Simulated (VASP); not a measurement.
Here is a VASP 6.6.1 calculation.

INCAR

```
ALGO = Normal
EDIFF = 1E-6
ENCUT = 1350
GGA = PE
GGA_COMPAT = F
ISIF = 2
ISMEAR = 0
LASPH = T
LCHARG = F
LREAL = F
LWAVE = F
NBANDS = 19
NELM = 120
PREC = Accurate
SIGMA = 0.05
```

File KPOINTS:

```
k-points
0
Gamma
  6 6 6
```

Contents of POSCAR:

```
BaF2
1.0
    0.0000000000      3.1000500000      2.9450475000
    3.1000500000      0.0000000000      2.9450475000
    3.1000500000      3.1000500000      0.0000000000
Ba F
1 2
Direct
    0.0000000000      0.0000000000      0.0000000000
    0.2500000000      0.2500000000      0.2500000000
    0.7500000000      0.7500000000      0.7500000000
```

Potentials or basis: VASP PAW PBE potentials, release 64 (Ba_sv, F_h).

Run with:

```sh
$ cat potpaw_PBE.64/Ba_sv/POTCAR potpaw_PBE.64/F_h/POTCAR > POTCAR
$ mpirun -np 1 vasp_std > vasp.out
```

Question: Predict the pressure.

Answer: 5.9 GPa.

Question: What does it give for the band gap on the k mesh?

Answer: 6.90 eV (least direct gap 6.95 eV).

Stress tensor (GPa, compression positive):
```
5.10 0.00 0.00
0.00 5.10 0.00
0.00 0.00 7.44
```

Caveat: the cell differs from its parent crystal (strain +0.000 along x and y, -0.050 along z); the cell stands under pressure; spin-orbit coupling is left out, which moves the levels of the heavy elements. A k mesh can miss the band edges.

Cost: the PBE single point behind this (3 atoms in its input) took 98 s of wall time on one MPI rank of AMD EPYC 9R45 (Zen 5). The host was shared with other jobs.
